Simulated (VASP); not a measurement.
Zn:

```
Zn
1.0
     2.66480    0.00000    0.00000
    -1.33240    2.30778    0.00000
     0.00000    0.00000    4.94670
Zn
2
Direct
  0.33333 0.66667 0.25000
  0.66667 0.33333 0.75000
```

```yaml
Program: VASP 6.6.1
Task: relaxation of cell and atoms
Functional: LDA
Potentials_or_basis: VASP PAW LDA potentials, release 64 (Zn)
Cutoff: 500 eV
k_mesh: 17 × 17 × 8
Occupations: fermi-dirac, width 0.05 eV
Spin: no spin polarisation
```

At the start: pressure -8.4 GPa; volume 15.21 Å³/atom.

Problem. Where does the relaxation end?

Solution. Over 14 steps the energy falls by 47.1 meV/atom and the volume is 13.50 Å³/atom (-11.2 %); space group P6_3/mmc (No. 194, to 0.1 Å) before and after.

The path:
```csv
step,energy change (eV),largest force (eV/Å),pressure (GPa),volume (Å³)
1,0.0000,0.0000,-8.35,30.42
2,-0.0852,0.0000,1.64,27.06
3,-0.0875,0.0000,-0.03,27.48
4,-0.0875,0.0000,-0.28,27.53
5,-0.0880,0.0000,-0.27,27.50
6,-0.0894,0.0000,-0.29,27.40
7,-0.0927,0.0000,-0.14,27.18
8,-0.0900,0.0000,0.75,26.73
9,-0.0940,0.0000,0.00,27.05
10,-0.0941,0.0000,0.15,26.96
11,-0.0941,0.0000,0.12,26.99
12,-0.0941,0.0000,0.12,26.98
13,-0.0940,0.0000,-0.40,27.10
14,-0.0942,0.0000,0.04,27.00
```

Final structure:
```xyz
2
Lattice="2.6043 0.0000 0.0000 -1.3022 2.2554 0.0000 0.0000 0.0000 4.5973" Properties=species:S:1:pos:R:3 pbc="T T T"
Zn    0.0000    1.5036    1.1493
Zn    1.3022    0.7518    3.4480
```

Timing: the LDA cell relaxation behind this (2 atoms in its input) took 13 min of wall time on one MPI rank of AMD EPYC 7R13. Command: `mpirun -np 1 vasp_std > vasp.out`. The host was shared with other jobs, which can slow a run.
